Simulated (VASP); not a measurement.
# ZnBi3 (P1) in VASP: further runs

Runs on ZnBi3. Level: PBE. Tasks: single point.

All numbers are computed with VASP 6.6.1; they aren't measurements. Logs are shortened: lines on timing, memory, paths and dates and some standing lists are left out, and cuts for length are marked.

## Step 1: The cell of the first run

The typed cell holds 4 atoms: a = 4.873 Å, b = 4.873 Å, c = 4.873 Å, α = 90.00°, β = 90.00°, γ = 90.00°.

## Step 2: Single point, PBE

Input file INCAR:

```
SYSTEM = ZnBi3
  PREC = Accurate
  ENCUT = 500
  EDIFF = 1E-6
  ISMEAR = 0
  SIGMA = 0.1
  LREAL = .False.
  LASPH = .True.
  NELM = 120
  ALGO = Normal
  ISIF = 2
  LWAVE = .False.
  LCHARG = .False.
  GGA = PE
  NBANDS = 36
  GGA_COMPAT = .False.
```

Input file KPOINTS:

```
Automatic mesh
0
Gamma
  4 4 4
  0 0 0
```

Input file POSCAR:

```
ZnBi3
1.0
    4.8731640000      0.0000000000      0.0000000000
    0.0000000000      4.8731640000      0.0000000000
    0.0000000000      0.0000000000      4.8731640000
Bi Zn
3 1
Direct
    0.5012740000      0.5034330000      0.0077510000
    0.5021730000     -0.0099330000      0.5044280000
   -0.0092120000      0.5031560000      0.4995730000
   -0.0008890000      0.0012990000     -0.0030800000
```

Potentials or basis: VASP PAW PBE potentials, release 64 (Bi_d, Zn).

Started as:

```sh
$ cat potpaw_PBE.64/Bi_d/POTCAR potpaw_PBE.64/Zn/POTCAR > POTCAR
$ mpirun -np 1 vasp_std > vasp.out
```

OUTCAR:

```text
SYSTEM = ZnBi3
   PREC = Accurate
   ENCUT = 500
   EDIFF = 1E-6
   ISMEAR = 0
   LREAL = .False.
   LASPH = .True.
   NELM = 120
   ISIF = 2
   GGA = PE

 ion  position               nearest neighbor table
   1  0.501  0.503  0.008-   3 3.38   2 3.39   2 3.41   4 3.43   3 3.44   4 3.45   4 3.45   3 3.45
                             4 3.46   2 3.48   2 3.50   3 3.51
   2  0.502  0.990  0.504-   3 3.36   1 3.39   4 3.41   1 3.41   4 3.43   3 3.44   3 3.45   4 3.46
                             1 3.48   4 3.48   1 3.50   3 3.53
   3  0.991  0.503  0.500-   2 3.36   1 3.38   4 3.43   1 3.44   2 3.44   4 3.44   4 3.45   2 3.45
                             1 3.45   4 3.46   1 3.51   2 3.53
   4  0.999  0.001  0.997-   2 3.41   3 3.43   2 3.43   1 3.43   3 3.44   1 3.45   1 3.45   3 3.45
                             1 3.46   3 3.46   2 3.46   2 3.48

  LATTYP: Found a simple cubic cell.
 ALAT       =     4.8731640000

  Lattice vectors:

 A1 = (   4.8731640000,   0.0000000000,   0.0000000000)
 A2 = (   0.0000000000,   4.8731640000,   0.0000000000)
 A3 = (   0.0000000000,   0.0000000000,   4.8731640000)

Analysis of symmetry for initial positions (statically):
=====================================================================
 Subroutine PRICEL returns:
 Original cell was already a primitive cell.

 Routine SETGRP: Setting up the symmetry group for a
 simple cubic supercell.

 Subroutine GETGRP returns: Found  1 space group operations
 (whereof  1 operations were pure point group operations)
 out of a pool of 48 trial point group operations.

The static configuration has the point symmetry C_1 .

Analysis of symmetry for dynamics (positions and initial velocities):
=====================================================================
 Subroutine PRICEL returns:
 Original cell was already a primitive cell.

 Routine SETGRP: Setting up the symmetry group for a
 simple cubic supercell.

 Subroutine GETGRP returns: Found  1 space group operations
 (whereof  1 operations were pure point group operations)
 out of a pool of 48 trial point group operations.

The dynamic configuration has the point symmetry C_1 .

 Subroutine INISYM returns: Found  1 space group operations
 (whereof  1 operations are pure point group operations),
 and found     1 'primitive' translations

----------------------------------------------------------------------------------------

                                     Primitive cell

  volume of cell :     115.7266

  direct lattice vectors                    reciprocal lattice vectors
     4.873164000  0.000000000  0.000000000     0.205205489  0.000000000  0.000000000
     0.000000000  4.873164000  0.000000000     0.000000000  0.205205489  0.000000000
     0.000000000  0.000000000  4.873164000     0.000000000  0.000000000  0.205205489

  length of vectors
     4.873164000  4.873164000  4.873164000     0.205205489  0.205205489  0.205205489

  position of ions in fractional coordinates (direct lattice)
     0.501274000  0.503433000  0.007751000
     0.502173000  0.990067000  0.504428000
     0.990788000  0.503156000  0.499573000
     0.999111000  0.001299000  0.996920000

  ion indices of the primitive-cell ions
   primitive index   ion index
                 1           1
                 2           2
                 3           3
                 4           4

----------------------------------------------------------------------------------------

 KPOINTS: Automatic mesh

Automatic generation of k-mesh.
 Grid dimensions read from file:
 generate k-points for:    4    4    4

 Generating k-lattice:

  Cartesian coordinates                     Fractional coordinates (reciprocal lattice)
     0.051301372  0.000000000  0.000000000     0.250000000  0.000000000  0.000000000
     0.000000000  0.051301372  0.000000000     0.000000000  0.250000000  0.000000000
     0.000000000  0.000000000  0.051301372     0.000000000  0.000000000  0.250000000

  Length of vectors
     0.051301372  0.051301372  0.051301372

  Shift w.r.t. Gamma in fractional coordinates (k-lattice)
     0.000000000  0.000000000  0.000000000

 Subroutine IBZKPT returns following result:
 ===========================================

 Found     36 irreducible k-points:

 Following reciprocal coordinates:
            Coordinates               Weight
  0.000000  0.000000  0.000000      1.000000
  0.250000  0.000000  0.000000      2.000000
  0.000000  0.250000  0.000000      2.000000
  0.000000  0.000000  0.250000      2.000000
  0.500000  0.000000  0.000000      1.000000
  0.000000  0.500000  0.000000      1.000000
[... 16 lines left out ...]
  0.250000  0.250000  0.250000      2.000000
 -0.250000  0.250000  0.250000      2.000000
 [... further k-points ...]
   k-points           NKPTS =     36   k-points in BZ     NKDIM =     36   number of bands    NBANDS=     36
   number of dos      NEDOS =    301   number of ions     NIONS =      4
   total plane-waves  NPLWV =  46656
   dimension x,y,z NGX =    36 NGY =   36 NGZ =   36
   dimension x,y,z NGXF=    72 NGYF=   72 NGZF=   72
   ions per type =               3   1
   NGX,Y,Z   is equivalent  to a cutoff of  12.28, 12.28, 12.28 a.u.
   NGXF,Y,Z  is equivalent  to a cutoff of  24.56, 24.56, 24.56 a.u.
 SYSTEM =  ZnBi3
   PREC   = accura    normal or accurate (medium, high low for compatibility)
   ISTART =      0    job   : 0-new  1-cont  2-samecut
   ICHARG =      2    charge: 1-file 2-atom 10-const
   ISPIN  =      1    spin polarized calculation?
   LNONCOLLINEAR =      F non collinear calculations
   LSORBIT =      F    spin-orbit coupling
   LASPH  =      T    aspherical Exc in radial PAW
   ENCUT  =  500.0 eV  36.75 Ry    6.06 a.u.   8.88  8.88  8.88*2*pi/ulx,y,z
   NELM   =    120;   NELMIN=  2; NELMDL= -5     # of ELM steps
   EDIFF  = 0.1E-05   stopping-criterion for ELM
   LREAL  =      F    real-space projection
   EDIFFG = 0.1E-04   stopping-criterion for IOM
   NSW    =      0    number of steps for IOM
   IBRION =     -1    ionic relax: 0-MD 1-quasi-New 2-CG
   NFREE  =      0    steps in history (QN), initial steepest desc. (CG)
   ISIF   =      2    stress and relaxation
   ISYM   =      2    0-nonsym 1-usesym 2-fastsym
   POTIM  = 0.5000    time-step for ionic-motion
   TEBEG  =    0.0;   TEEND  =   0.0 temperature during run
   PSTRESS=    0.0 pullay stress
   NELECT =      57.0000    total number of electrons
   NUPDOWN=      -1.0000    fix difference up-down
   EMIN   =  10.00;   EMAX   =-10.00  energy-range for DOS
   EFERMI =   0.00;   METHOD = LEGACY
   ISMEAR =     0;   SIGMA  =   0.10  broadening in eV -4-tet -1-fermi 0-gaus
   EFERMI_NEDOS =   21; number of points for ismear=-14 and -15
   IALGO  =     38    algorithm
   IMIX   =      4    mixing-type and parameters
     AMIX     =   0.40;   BMIX     =  1.00
     AMIX_MAG =   1.60;   BMIX_MAG =  1.00
  volume/ion in A,a.u.               =      28.93       195.24
  Fermi-wavevector in a.u.,A,eV,Ry     =   1.292872  2.443173 22.742372  1.671517
  Thomas-Fermi vector in A             =   2.424553
   LORBIT       =      0    0 simple, 1 ext, 2 COOP (PROOUT), +10 PAW based schemes
   GGA     = PE    functional components
   LHFCALC =     F    Hartree Fock is set to
   AEXX    =    0.0000 exact exchange contribution
   IVDW    =     0    specifies the selected vdW correction
   LEPSILON=     F    determine dielectric tensor
   LRPA    =     F    only Hartree local field effects (RPA)
 non-spin polarized calculation
 Gauss-broadening in eV      SIGMA  =   0.10
  energy-cutoff  :      500.00
  volume of cell :      115.73
 maximum number of plane-waves:      3016
   NGX = 17   NGY = 17   NGZ = 17

 number of electron      57.0000011 magnetization

 Free energy of the ion-electron system (eV)
  ---------------------------------------------------
  ext. energy  EPLUGINS =         0.00000000
  ---------------------------------------------------
  free energy    TOTEN  =       -11.89107525 eV

  energy without entropy =      -11.86889550  energy(sigma->0) =      -11.87998538

 E-fermi :   6.4732     XC(G=0): -10.1629

 val. band max:        6.4680661048   @ k =   0.0000   0.0000   0.2500
 cond. band min:       6.4949237486   @ k =   0.0000   0.2500   0.0000
 fundamental gap:      0.0268576438
 Fermi energy:         6.4731759746

 k-point     1 :       0.0000    0.0000    0.0000
  band No.  band energies     occupation
      1     -16.5551      2.00000
      2     -16.5536      2.00000
      3     -16.5521      2.00000
      4     -16.5246      2.00000
      5     -16.4603      2.00000
      6     -16.4581      2.00000
[... 28 lines left out ...]
     35      11.7244      0.00000
     36      11.7287      0.00000

 k-point     2 :       0.2500    0.0000    0.0000
  band No.  band energies     occupation
      1     -16.5500      2.00000
      2     -16.5196      2.00000
      3     -16.5169      2.00000
      4     -16.5037      2.00000
      5     -16.4568      2.00000
      6     -16.4409      2.00000
[... 28 lines left out ...]
     35      12.5162      0.00000
     36      12.6492      0.00000

 k-point     3 :       0.0000    0.2500    0.0000
  band No.  band energies     occupation
      1     -16.5492      2.00000
      2     -16.5193      2.00000
      3     -16.5181      2.00000
      4     -16.5039      2.00000
      5     -16.4564      2.00000
      6     -16.4415      2.00000
[... 28 lines left out ...]
     35      12.5490      0.00000
     36      12.6380      0.00000
[... 742 lines left out ...]
 k-point    23 :       0.2500    0.2500    0.2500
  band No.  band energies     occupation
      1     -16.5184      2.00000
      2     -16.5035      2.00000
      3     -16.4989      2.00000
      4     -16.4586      2.00000
      5     -16.4326      2.00000
      6     -16.4304      2.00000
[... 28 lines left out ...]
     35      12.8727      0.00000
     36      12.9368      0.00000

 k-point    24 :      -0.2500    0.2500    0.2500
  band No.  band energies     occupation
      1     -16.5173      2.00000
      2     -16.5019      2.00000
      3     -16.5001      2.00000
      4     -16.4589      2.00000
      5     -16.4338      2.00000
      6     -16.4315      2.00000
[... 28 lines left out ...]
     35      12.8811      0.00000
     36      12.9337      0.00000

 [... further k-points ...]

------------------------ aborting loop because EDIFF is reached ----------------------------------------

  FORCE on cell =-STRESS in cart. coord.  units (eV):
  Direction    XX          YY          ZZ          XY          YZ          ZX
  --------------------------------------------------------------------------------------
  -------------------------------------------------------------------------------------
  Total        0.5059808      0.5076131      0.4772040     -0.0242107      0.0246614      0.0119575
  in kB        7.0050549      7.0276529      6.6066546     -0.3351853      0.3414252      0.1655458
  external PRESSURE =       6.8797875 kB  Pullay stress =       0.0000000 kB

 VOLUME and BASIS-vectors are now :
 -----------------------------------------------------------------------------
  energy-cutoff  :      500.00
  volume of cell :      115.73
      direct lattice vectors                 reciprocal lattice vectors
     4.873164000  0.000000000  0.000000000     0.205205489  0.000000000  0.000000000
     0.000000000  4.873164000  0.000000000     0.000000000  0.205205489  0.000000000
     0.000000000  0.000000000  4.873164000     0.000000000  0.000000000  0.205205489

 POSITION                                       TOTAL-FORCE (eV/Angst)
 -----------------------------------------------------------------------------------
      2.44279      2.45331      0.03777        -0.077612     -0.082379     -0.044076
      2.44717      4.82476      2.45816        -0.070464      0.132821      0.045185
      4.82827      2.45196      2.43450         0.113854     -0.087871     -0.002402
      4.86883      0.00633      4.85815         0.034221      0.037428      0.001293
 -----------------------------------------------------------------------------------
    total drift:                               -0.000080     -0.000273      0.000116

  FREE ENERGIE OF THE ION-ELECTRON SYSTEM (eV)
  ---------------------------------------------------
  free  energy   TOTEN  =       -11.8910752530 eV

  energy  without entropy=      -11.8688954987  energy(sigma->0) =      -11.87998538
```

Wall time 1.8 min (1 thread of Intel Xeon (Emerald Rapids), shared host); peak memory 0.27 GiB.

Results:

```yaml
Free_energy: -11.8911 eV
Pressure: 0.7 GPa
Largest_force: 0.157 eV/Å
Band_gap_on_the_k_mesh: zero (an odd number of electrons rules out a gap without spin polarisation)
```

Forces on the atoms (eV/Å):
```
Bi  -0.078 -0.082 -0.044
Bi  -0.070  0.133  0.045
Bi   0.114 -0.088 -0.002
Zn   0.034  0.037  0.001
```

Levels at points of the mesh, in eV from the Fermi level:
```
           k point  band 26  band 27  band 28  band 29  band 30  band 31
(0.00, 0.00, 0.00)    -3.81    -2.21     0.97     0.98     0.99     2.33
(0.50, 0.00, 0.00)    -2.51    -1.30    -1.29    -0.50    -0.46     2.53
(0.00, 0.50, 0.00)    -2.52    -1.29    -1.29    -0.50    -0.47     2.53
(0.00, 0.00, 0.50)    -2.50    -1.31    -1.30    -0.50    -0.47     2.53
(0.50, 0.50, 0.00)    -1.25    -1.25    -1.01    -0.53    -0.45     0.47
(0.00, 0.50, 0.50)    -1.26    -1.26    -0.98    -0.53    -0.45     0.47
(0.50, 0.00, 0.50)    -1.27    -1.27    -0.95    -0.52    -0.47     0.47
(0.50, 0.50, 0.50)    -4.31    -4.31    -2.90     3.94     3.95     4.32
```

Caveat: spin-orbit coupling is left out, which moves the levels of the heavy elements.

## Step 3: Single point, PBE

Input file INCAR:

```
  PREC = Accurate
  ENCUT = 500
  EDIFF = 1E-6
  ISMEAR = 0
  SIGMA = 0.1
  LREAL = False
  LASPH = True
  NELM = 120
  ALGO = Normal
  ISIF = 2
  LWAVE = False
  LCHARG = False
  GGA = PE
  NBANDS = 36
  GGA_COMPAT = False
```

Input file KPOINTS:

```
regular mesh
0
Gamma
  4 4 4
```

POSCAR is that of step 2.

Potentials or basis: VASP PAW PBE potentials, release 64 (Bi_d, Zn).

Started as:

```sh
$ cat potpaw_PBE.64/Bi_d/POTCAR potpaw_PBE.64/Zn/POTCAR > POTCAR
$ mpirun -np 1 vasp_std > vasp.out
```

Wall time 91 s (1 thread of Intel Xeon (Emerald Rapids), shared host); peak memory 0.27 GiB.

Results (log left out):

```yaml
Free_energy: -11.8911 eV
Pressure: 0.7 GPa
Largest_force: 0.157 eV/Å
Band_gap_on_the_k_mesh: zero (an odd number of electrons rules out a gap without spin polarisation)
```

Forces on the atoms (eV/Å):
```
Bi  -0.078 -0.082 -0.044
Bi  -0.070  0.133  0.045
Bi   0.114 -0.088 -0.002
Zn   0.034  0.037  0.001
```

Levels at points of the mesh, in eV from the Fermi level:
| k point | band 26 | band 27 | band 28 | band 29 | band 30 | band 31 |
| --- | --- | --- | --- | --- | --- | --- |
| (0.00, 0.00, 0.00) | -3.81 | -2.21 | 0.97 | 0.98 | 0.99 | 2.33 |
| (0.50, 0.00, 0.00) | -2.51 | -1.30 | -1.29 | -0.50 | -0.46 | 2.53 |
| (0.00, 0.50, 0.00) | -2.52 | -1.29 | -1.29 | -0.50 | -0.47 | 2.53 |
| (0.00, 0.00, 0.50) | -2.50 | -1.31 | -1.30 | -0.50 | -0.47 | 2.53 |
| (0.50, 0.50, 0.00) | -1.25 | -1.25 | -1.01 | -0.53 | -0.45 | 0.47 |
| (0.00, 0.50, 0.50) | -1.26 | -1.26 | -0.98 | -0.53 | -0.45 | 0.47 |
| (0.50, 0.00, 0.50) | -1.27 | -1.27 | -0.95 | -0.52 | -0.47 | 0.47 |
| (0.50, 0.50, 0.50) | -4.31 | -4.31 | -2.90 | 3.94 | 3.95 | 4.32 |

Caveat: spin-orbit coupling is left out, which moves the levels of the heavy elements.

The gap in the log of VASP goes by the Fermi energy; the results here count the filled bands.